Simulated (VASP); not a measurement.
# GaAsSe2 (R-3m) in VASP: a series of runs

GaAsSe2 is run at these levels: PBE; tasks: relaxation of shape and atoms at fixed volume, relaxation of cell and atoms.

Everything below comes from runs of VASP 6.6.1. Logs are shortened: lines on timing, memory, paths and dates and some standing lists are left out, and cuts for length are marked.

**1. The cell of the first run**

Symmetry: R-3m, No. 166, trigonal system. The conventional cell has a = 3.936 Å, b = 3.936 Å, c = 19.678 Å, α = 90.00°, β = 90.00°, γ = 120.00°. Within 4.0 Å of Ga (site symmetry -3m) lie 6 Se at 2.87 Å and 6 Ga at 3.94 Å and 6 As at 3.99 Å. As (site symmetry -3m) has 6 Se at 2.74 Å within 3.6 Å. Se (site symmetry 3m) has 3 As at 2.74 Å and 3 Ga at 2.87 Å within 3.6 Å.

**2. Relaxation of shape and atoms at fixed volume, PBE (22.00 Å³/atom)**

INCAR reads:

```
PREC = Accurate
ENCUT = 500
EDIFF = 1E-7
ISMEAR = 0
SIGMA = 0.1
LREAL = False
LASPH = True
NELM = 120
ALGO = Normal
ISIF = 4
LWAVE = False
LCHARG = False
GGA = PE
IBRION = 2
NSW = 50
EDIFFG = -0.01
GGA_COMPAT = False
NELMIN = 4
```

KPOINTS reads:

```
regular mesh
0
Gamma
  12 12 12
```

POSCAR reads:

```
GaAsSe2
1.0
    1.9680984742      1.1362821839      6.5594839002
   -1.9680984742      1.1362821839      6.5594839002
    0.0000000000     -2.2725643678      6.5594839002
Ga As Se
1 1 2
Direct
    0.0000000000      0.0000000000      0.0000000000
    0.5000000000      0.5000000000      0.5000000000
    0.2442720652      0.2442720652      0.2442720652
    0.7557279348      0.7557279348      0.7557279348
```

Potentials or basis: VASP PAW PBE potentials, release 64 (Ga_d, As, Se).

Run with:

```sh
> cat potpaw_PBE.64/Ga_d/POTCAR potpaw_PBE.64/As/POTCAR potpaw_PBE.64/Se/POTCAR > POTCAR
> mpirun -np 1 vasp_std > vasp.out
```

OUTCAR:

```text
PREC = Accurate
   ENCUT = 500
   EDIFF = 1E-7
   ISMEAR = 0
   LREAL = False
   LASPH = True
   NELM = 120
   ISIF = 4
   GGA = PE
   IBRION = 2
   NSW = 50
   EDIFFG = -0.01
   NELMIN = 4

 ion  position               nearest neighbor table
   1  0.000  0.000  0.000-
   2  0.500  0.500  0.500-   3 2.74   3 2.74   4 2.74   4 2.74   3 2.74   4 2.74
   3  0.244  0.244  0.244-   2 2.74   2 2.74   2 2.74
   4  0.756  0.756  0.756-   2 2.74   2 2.74   2 2.74

  LATTYP: Found a trigonal (rhomboedric) cell.
 ALAT       =     6.9420009970
 COS(alpha) =     0.8392487711

  Lattice vectors:

 A1 = (   1.9680984742,   1.1362821839,   6.5594839002)
 A2 = (  -1.9680984742,   1.1362821839,   6.5594839002)
 A3 = (   0.0000000000,  -2.2725643678,   6.5594839002)

Analysis of symmetry for initial positions (statically):
=====================================================================
 Subroutine PRICEL returns:
 Original cell was already a primitive cell.

 Routine SETGRP: Setting up the symmetry group for a
 trigonal (rhombohedral) supercell.

 Subroutine GETGRP returns: Found 12 space group operations
 (whereof 12 operations were pure point group operations)
 out of a pool of 12 trial point group operations.

The static configuration has the point symmetry D_3d.

Analysis of symmetry for dynamics (positions and initial velocities):
=====================================================================
 Subroutine PRICEL returns:
 Original cell was already a primitive cell.

 Routine SETGRP: Setting up the symmetry group for a
 trigonal (rhombohedral) supercell.

 Subroutine GETGRP returns: Found 12 space group operations
 (whereof 12 operations were pure point group operations)
 out of a pool of 12 trial point group operations.

The dynamic configuration has the point symmetry D_3d.

 Subroutine INISYM returns: Found 12 space group operations
 (whereof 12 operations are pure point group operations),
 and found     1 'primitive' translations

----------------------------------------------------------------------------------------

                                     Primitive cell

  volume of cell :      88.0144

  direct lattice vectors                    reciprocal lattice vectors
     1.968098474  1.136282184  6.559483900     0.254052328  0.146677180  0.050817006
    -1.968098474  1.136282184  6.559483900    -0.254052328  0.146677180  0.050817006
     0.000000000 -2.272564368  6.559483900     0.000000000 -0.293354360  0.050817006

  length of vectors
     6.942000997  6.942000997  6.942000997     0.297723276  0.297723276  0.297723276

  position of ions in fractional coordinates (direct lattice)
     0.000000000  0.000000000  0.000000000
     0.500000000  0.500000000  0.500000000
     0.244272065  0.244272065  0.244272065
     0.755727935  0.755727935  0.755727935

  ion indices of the primitive-cell ions
   primitive index   ion index
                 1           1
                 2           2
                 3           3
                 4           4

----------------------------------------------------------------------------------------

 KPOINTS: regular mesh

Automatic generation of k-mesh.
 Grid dimensions read from file:
 generate k-points for:   12   12   12

 Generating k-lattice:

  Cartesian coordinates                     Fractional coordinates (reciprocal lattice)
     0.021171027  0.012223098  0.004234751     0.083333333  0.000000000  0.000000000
    -0.021171027  0.012223098  0.004234751     0.000000000  0.083333333  0.000000000
     0.000000000 -0.024446197  0.004234751     0.000000000  0.000000000  0.083333333

  Length of vectors
     0.024810273  0.024810273  0.024810273

  Shift w.r.t. Gamma in fractional coordinates (k-lattice)
     0.000000000  0.000000000  0.000000000

 Subroutine IBZKPT returns following result:
 ===========================================

 Found    189 irreducible k-points:

 Following reciprocal coordinates:
            Coordinates               Weight
  0.000000  0.000000  0.000000      1.000000
  0.083333  0.000000  0.000000      6.000000
  0.166667  0.000000  0.000000      6.000000
  0.250000  0.000000  0.000000      6.000000
  0.333333  0.000000  0.000000      6.000000
  0.416667  0.000000  0.000000      6.000000
[... 16 lines left out ...]
  0.500000  0.166667  0.000000     12.000000
 -0.416667  0.166667  0.000000     12.000000
 [... further k-points ...]
   k-points           NKPTS =    189   k-points in BZ     NKDIM =    189   number of bands    NBANDS=     19
   number of dos      NEDOS =    301   number of ions     NIONS =      4
   total plane-waves  NPLWV = 157464
   dimension x,y,z NGX =    54 NGY =   54 NGZ =   54
   dimension x,y,z NGXF=   108 NGYF=  108 NGZF=  108
   ions per type =               1   1   2
   NGX,Y,Z   is equivalent  to a cutoff of  12.93, 12.93, 12.93 a.u.
   NGXF,Y,Z  is equivalent  to a cutoff of  25.86, 25.86, 25.86 a.u.
 SYSTEM =  unknown system
   PREC   = accura    normal or accurate (medium, high low for compatibility)
   ISTART =      0    job   : 0-new  1-cont  2-samecut
   ICHARG =      2    charge: 1-file 2-atom 10-const
   ISPIN  =      1    spin polarized calculation?
   LNONCOLLINEAR =      F non collinear calculations
   LSORBIT =      F    spin-orbit coupling
   LASPH  =      T    aspherical Exc in radial PAW
   ENCUT  =  500.0 eV  36.75 Ry    6.06 a.u.  12.66 12.66 12.66*2*pi/ulx,y,z
   NELM   =    120;   NELMIN=  4; NELMDL= -5     # of ELM steps
   EDIFF  = 0.1E-06   stopping-criterion for ELM
   LREAL  =      F    real-space projection
   EDIFFG = -.1E-01   stopping-criterion for IOM
   NSW    =     50    number of steps for IOM
   IBRION =      2    ionic relax: 0-MD 1-quasi-New 2-CG
   NFREE  =      1    steps in history (QN), initial steepest desc. (CG)
   ISIF   =      4    stress and relaxation
   ISYM   =      2    0-nonsym 1-usesym 2-fastsym
   POTIM  = 0.5000    time-step for ionic-motion
   TEBEG  =    0.0;   TEEND  =   0.0 temperature during run
   PSTRESS=    0.0 pullay stress
   NELECT =      30.0000    total number of electrons
   NUPDOWN=      -1.0000    fix difference up-down
   EMIN   =  10.00;   EMAX   =-10.00  energy-range for DOS
   EFERMI =   0.00;   METHOD = LEGACY
   ISMEAR =     0;   SIGMA  =   0.10  broadening in eV -4-tet -1-fermi 0-gaus
   EFERMI_NEDOS =   21; number of points for ismear=-14 and -15
   IALGO  =     38    algorithm
   IMIX   =      4    mixing-type and parameters
     AMIX     =   0.40;   BMIX     =  1.00
     AMIX_MAG =   1.60;   BMIX_MAG =  1.00
  volume/ion in A,a.u.               =      22.00       148.49
  Fermi-wavevector in a.u.,A,eV,Ry     =   1.143573  2.161040 17.793148  1.307759
  Thomas-Fermi vector in A             =   2.280268
   LORBIT       =      0    0 simple, 1 ext, 2 COOP (PROOUT), +10 PAW based schemes
   GGA     = PE    functional components
   LHFCALC =     F    Hartree Fock is set to
   AEXX    =    0.0000 exact exchange contribution
   IVDW    =     0    specifies the selected vdW correction
   LEPSILON=     F    determine dielectric tensor
   LRPA    =     F    only Hartree local field effects (RPA)
 conjugate gradient relaxation of ions
 non-spin polarized calculation
 Gauss-broadening in eV      SIGMA  =   0.10
  energy-cutoff  :      500.00
  volume of cell :       88.01
 maximum number of plane-waves:      2252
 NGX is ok and might be reduce to    54
   NGX = 25   NGY = 25   NGZ = 25

--------------------------------------- Ionic step        1  -------------------------------------------

 number of electron      30.0000000 magnetization

 Free energy of the ion-electron system (eV)
  ---------------------------------------------------
  ext. energy  EPLUGINS =         0.00000000
  ---------------------------------------------------
  free energy    TOTEN  =       -15.23318764 eV

  energy without entropy =      -15.23257762  energy(sigma->0) =      -15.23288263

------------------------ aborting loop because EDIFF is reached ----------------------------------------

  FORCE on cell =-STRESS in cart. coord.  units (eV):
  Direction    XX          YY          ZZ          XY          YZ          ZX
  --------------------------------------------------------------------------------------
  -------------------------------------------------------------------------------------
  Total        1.0809268      1.0809268      1.0101582      0.0000000      0.0000000      0.0000000
  in kB       19.6767304     19.6767304     18.3884889      0.0000000      0.0000000      0.0000000
  external PRESSURE =      19.2473166 kB  Pullay stress =       0.0000000 kB
[... 137 lines left out ...]
  energy  without entropy=      -15.2358548581  energy(sigma->0) =      -15.23620754

--------------------------------------- Ionic step        5  -------------------------------------------

 number of electron      30.0000001 magnetization

 Free energy of the ion-electron system (eV)
  ---------------------------------------------------
  ext. energy  EPLUGINS =         0.00000000
  ---------------------------------------------------
  free energy    TOTEN  =       -15.23662381 eV

  energy without entropy =      -15.23589991  energy(sigma->0) =      -15.23626186

 E-fermi :   5.0887     XC(G=0): -10.0083

 val. band max:        5.0277623717   @ k =   0.2500   0.1667   0.1667
 cond. band min:       5.1241216552   @ k =   0.1667   0.0833   0.0833
 fundamental gap:      0.0963592835
 Fermi energy:         5.0887016651

 k-point     1 :       0.0000    0.0000    0.0000
  band No.  band energies     occupation
      1     -10.3738      2.00000
      2      -9.8493      2.00000
      3      -9.8493      2.00000
      4      -9.8264      2.00000
      5      -9.8227      2.00000
      6      -9.8227      2.00000
[... 11 lines left out ...]
     18       5.5825      0.00000
     19       9.5570      0.00000
[... 489 lines left out ...]
      3      -9.8320      2.00000
      4      -9.8145      2.00000
      5      -9.8139      2.00000
      6      -8.4033      2.00000
[... 11 lines left out ...]
     18       8.3589      0.00000
     19       9.7176      0.00000

 [... further k-points ...]

------------------------ aborting loop because EDIFF is reached ----------------------------------------

  FORCE on cell =-STRESS in cart. coord.  units (eV):
  Direction    XX          YY          ZZ          XY          YZ          ZX
  --------------------------------------------------------------------------------------
  -------------------------------------------------------------------------------------
  Total        0.8461251      0.8461251      0.7914807      0.0000000      0.0000000      0.0000000
  in kB       15.4024995     15.4024995     14.4077768      0.0000000      0.0000000      0.0000000
  external PRESSURE =      15.0709253 kB  Pullay stress =       0.0000000 kB
[... 19 lines left out ...]
  FREE ENERGIE OF THE ION-ELECTRON SYSTEM (eV)
  ---------------------------------------------------
  free  energy   TOTEN  =       -15.2366238139 eV

  energy  without entropy=      -15.2358999114  energy(sigma->0) =      -15.23626186

 reached required accuracy - stopping structural energy minimisation
```

Run time: 24 min. Hardware: 1 thread of Intel Xeon 6975P-C (Granite Rapids), shared host; peak memory 0.65 GiB.

Results:

| Property | Result |
| --- | --- |
| Free energy | -15.2366 eV |
| Energy gained by relaxing | 0.9 meV/atom |
| Ionic steps | 5 |
| Pressure after relaxing | 1.5 GPa |
| Band gap on the k mesh | zero (bands 15 and 16 overlap by 0.25 eV) |

Forces on the atoms (eV/Å):
```
Ga   0.000  0.000  0.000
As   0.000  0.000  0.000
Se   0.000  0.000 -0.002
Se   0.000  0.000  0.002
```

Step by step:
```tsv
step	energy change (eV)	largest force (eV/Å)	pressure (GPa)	volume (Å³)
1	0.0000	0.1327	1.92	88.01
2	-0.0015	0.0970	1.82	88.01
3	-0.0034	0.0078	1.52	88.01
4	-0.0034	0.0049	1.53	88.01
5	-0.0034	0.0024	1.51	88.01
```

Final structure:
```cif
data_structure
_symmetry_space_group_name_H-M 'P 1'
_symmetry_Int_Tables_number 1
_cell_length_a 6.9207
_cell_length_b 6.9207
_cell_length_c 6.9207
_cell_angle_alpha 33.106
_cell_angle_beta 33.106
_cell_angle_gamma 33.106
_cell_volume 88.01
loop_
_atom_site_label
_atom_site_type_symbol
_atom_site_fract_x
_atom_site_fract_y
_atom_site_fract_z
_atom_site_occupancy
Ga1 Ga 0.00000 0.00000 0.00000 1
As1 As 0.50000 0.50000 0.50000 1
Se1 Se 0.24556 0.24556 0.24556 1
Se2 Se 0.75444 0.75444 0.75444 1
```

Levels at points of the mesh, in eV from the Fermi level:
| k point | band 11 | band 12 | band 13 | band 14 | band 15 | band 16 | band 17 | band 18 | band 19 |
| --- | --- | --- | --- | --- | --- | --- | --- | --- | --- |
| (0.00, 0.00, 0.00) | -2.85 | -2.65 | -2.19 | -2.19 | -0.40 | 0.27 | 0.27 | 0.49 | 4.47 |
| (0.50, 0.00, 0.00) | -4.33 | -4.32 | -3.03 | -2.99 | -2.63 | 2.04 | 2.39 | 3.59 | 3.88 |
| (0.50, 0.50, 0.00) | -4.61 | -4.51 | -2.22 | -2.19 | -0.10 | 0.36 | 0.37 | 0.54 | 2.90 |
| (0.50, 0.50, 0.50) | -2.89 | -2.23 | -2.23 | -1.92 | -1.14 | 0.68 | 0.68 | 1.87 | 3.02 |

**3. Relaxation of cell and atoms, PBE**

This run uses another cell than the first one, of 22.68 Å³/atom.

INCAR reads:

```
SYSTEM = GaAsSe2
PREC     = Accurate       ! precision mode
ENCUT    = 500            ! plane-wave cutoff, eV
EDIFF    = 1E-7           ! SCF threshold, eV
ISMEAR   = 0              ! smearing method
SIGMA    = 0.1            ! smearing width, eV
LREAL    = .False.        ! projectors in reciprocal space
LASPH    = .True.         ! aspherical terms in the spheres
NELM     = 120            ! most SCF steps
ALGO     = Normal         ! electronic algorithm
ISIF     = 3              ! what is computed and relaxed
LWAVE    = .False.        ! write WAVECAR
LCHARG   = .False.        ! write CHGCAR
GGA      = PE             ! functional
IBRION   = 2              ! ionic algorithm
NSW      = 100            ! ionic steps
EDIFFG   = -0.01          ! ionic threshold
GGA_COMPAT= .False.      
NELMIN   = 4
```

KPOINTS reads:

```
Automatic mesh
0
Gamma
  12 12 12
  0 0 0
```

POSCAR reads:

```
GaAsSe2
1.0
    1.9881824989      1.1478777009      6.6264220326
   -1.9881824989      1.1478777009      6.6264220326
    0.0000000000     -2.2957554018      6.6264220326
Ga As Se
1 1 2
Direct
    0.0000000000      0.0000000000      0.0000000000
    0.5000000000      0.5000000000      0.5000000000
    0.2442720652      0.2442720652      0.2442720652
    0.7557279348      0.7557279348      0.7557279348
```

Potentials or basis: VASP PAW PBE potentials, release 64 (Ga_d, As, Se).

Run with:

```sh
> cat potpaw_PBE.64/Ga_d/POTCAR potpaw_PBE.64/As/POTCAR potpaw_PBE.64/Se/POTCAR > POTCAR
> mpirun -np 1 vasp_std > vasp.out
```

It took 6.7 min on 1 thread of Intel Xeon 6975P-C (Granite Rapids), shared host; peak memory 0.65 GiB.

Results (log left out):

```yaml
Free_energy: -15.2497 eV
Pressure_after_relaxing: 0.1 GPa
Band_gap_on_the_k_mesh: zero (bands 15 and 16 overlap by 0.18 eV)
```

Final structure:
```
CELL_PARAMETERS angstrom
1.98818 1.14788 6.62642
-1.98818 1.14788 6.62642
0.00000 -2.29576 6.62642
ATOMIC_POSITIONS crystal
Ga 0.00000 0.00000 0.00000
As 0.50000 0.50000 0.50000
Se 0.24427 0.24427 0.24427
Se 0.75573 0.75573 0.75573
```

Levels at points of the mesh, in eV from the Fermi level:
```
           k point  band 13  band 14  band 15  band 16  band 17  band 18
(0.00, 0.00, 0.00)    -2.09    -2.09    -0.41     0.37     0.37     0.38
(0.50, 0.00, 0.00)    -2.92    -2.80    -2.59     2.07     2.33     3.54
(0.50, 0.50, 0.00)    -2.13    -2.09    -0.06     0.22     0.45     0.67
(0.50, 0.50, 0.50)    -2.13    -1.94    -1.13     0.74     0.74     1.73
```

Caveat: the relaxation stopped at its first step, so nothing moved.
